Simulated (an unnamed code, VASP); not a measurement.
## One calculation of Hf3N4, two programs

INCAR

```
PREC     = Accurate       # precision mode
ENCUT    = 520            # plane-wave cutoff, eV
EDIFF    = 1E-8           # SCF threshold, eV
ISMEAR   = -1             # smearing method
SIGMA    = 0.02           # smearing width, eV
LREAL    = False          # projectors in reciprocal space
LASPH    = True           # aspherical terms in the spheres
NELM     = 200            # most SCF steps
ALGO     = Normal         # electronic algorithm
ISIF     = 2              # what is computed and relaxed
LWAVE    = False          # write WAVECAR
LCHARG   = False          # write CHGCAR
LMAXMIX  = 4              # l up to which the mixer works
LDAU     = True           # DFT+U
LDAUTYPE = 2            
LDAUL    = 2 -1           # shell
LDAUU    = 3 0            # U, eV
LDAUJ    = 0 0          
LDAUPRINT= 1            
GGA      = PE             # functional
LEFG     = True         
NBANDS   = 63             # bands
GGA_COMPAT= False
```

Contents of KPOINTS:

```
regular mesh
0
Gamma
  6 6 6
```

File POSCAR:

```
Hf3N4
1.0
    0.0000000000      4.5084941700      4.5084941700
    4.5084941700      0.0000000000      4.5084941700
    4.5084941700      4.5084941700      0.0000000000
Hf N
6 8
Direct
    0.1250000000      0.1250000000      0.6250000000
    0.1250000000      0.1250000000      0.1250000000
    0.7500000000      0.7500000000      0.7500000000
    0.1250000000      0.6250000000      0.1250000000
    0.5000000000      0.5000000000      0.5000000000
    0.6250000000      0.1250000000      0.1250000000
    0.3672131233      0.3672131233      0.8983606300
    0.3672131233      0.8983606300      0.3672131233
    0.8983606300      0.3672131233      0.3672131233
    0.3672131233      0.3672131233      0.3672131233
    0.8827868767      0.8827868767      0.8827868767
    0.3516393700      0.8827868767      0.8827868767
    0.8827868767      0.8827868767      0.3516393700
    0.8827868767      0.3516393700      0.8827868767
```

Input for the unnamed code:

```yaml
crystal:
  lattice:
    - [0.0, 4.50849417, 4.50849417]
    - [4.50849417, 0.0, 4.50849417]
    - [4.50849417, 4.50849417, 0.0]
  atoms:
    - { symbol: Hf, position: [0.125, 0.125, 0.625] }
    - { symbol: Hf, position: [0.125, 0.125, 0.125] }
    - { symbol: Hf, position: [0.75, 0.75, 0.75] }
    - { symbol: Hf, position: [0.125, 0.625, 0.125] }
    - { symbol: Hf, position: [0.5, 0.5, 0.5] }
    - { symbol: Hf, position: [0.625, 0.125, 0.125] }
    - { symbol: "N", position: [0.3672131233, 0.3672131233, 0.89836063] }
    - { symbol: "N", position: [0.3672131233, 0.89836063, 0.3672131233] }
    - { symbol: "N", position: [0.89836063, 0.3672131233, 0.3672131233] }
    - { symbol: "N", position: [0.3672131233, 0.3672131233, 0.3672131233] }
    - { symbol: "N", position: [0.8827868767, 0.8827868767, 0.8827868767] }
    - { symbol: "N", position: [0.35163937, 0.8827868767, 0.8827868767] }
    - { symbol: "N", position: [0.8827868767, 0.8827868767, 0.35163937] }
    - { symbol: "N", position: [0.8827868767, 0.35163937, 0.8827868767] }
kpoints:
  mp_grid: { grid: [6, 6, 6] }
scf:
  occupations: { method: fermi_dirac, width: 0.02 }
hamiltonian:
  xc: pbe
  pseudopotentials: { kind: paw, frozen_core: stored }
  hubbard: { sites: [{ species: Hf, l: d, u_eff: 3.0 }], double_counting: fll }
output:
  forces: true
  stress: true
  populations: true
  efg: { quadrupole_moments_barn: { Hf: 3.365, "N": 0.02044 } }
basis:
  ecutwfc: "700 eV"
```

Alike in both runs: task electric field gradients; functional PBE; k mesh 6 × 6 × 6; occupations fermi-dirac, width 0.02 eV; no spin polarisation; Hubbard terms Hf d U = 3.0 eV.

|  | VASP | unnamed code |
| --- | --- | --- |
| version | VASP 6.6.1 | unnamed code |
| potentials or method | VASP PAW PBE potentials, release 64 (Hf_pv, N), cutoff 520 eV | plane-wave PAW, scalar-relativistic |
| valence electrons in the cell | 100 | 196 |

```csv
,VASP,unnamed code,unnamed code less VASP
gap on the k mesh at the Fermi level (eV),1.39,1.50,+0.108
pressure (GPa),12.5,9.8,-2.70
rms of the force components (eV/Å),0.038,0.003,-0.0349
size of Vzz on the site where it differs most (V/Å²),70.3,75.3,+4.96
```

The programs project onto different local orbitals, so the same U acts differently, and such runs can settle in different states. Atom by atom the forces differ by 0.041 eV/Å (rms over components). VASP's potentials hold 100 valence electrons a cell and the unnamed code's 196, so a difference there can come from the potentials and not from the codes.

Spin-orbit coupling is off throughout.

Time and hardware:

|  | unnamed code | VASP |
| --- | --- | --- |
| wall time | 52 s | not given |
| run on | 1 thread | 1 core |
| processor | Intel Xeon Platinum 8488C (Sapphire Rapids) | Intel Xeon 8259CL |
| launch command | `dft run input.yaml --threads 1 --pin off --max-ram 3072MiB --backend cpu --events-out ev --progress --plain --runs-dir out` | `mpirun -np 1 vasp_std > vasp.out` |

Each run was timed once on a host shared with other jobs, which can slow it. A time includes anything else that the run computed. The unnamed code was a development build. These times show the scale of the cost.
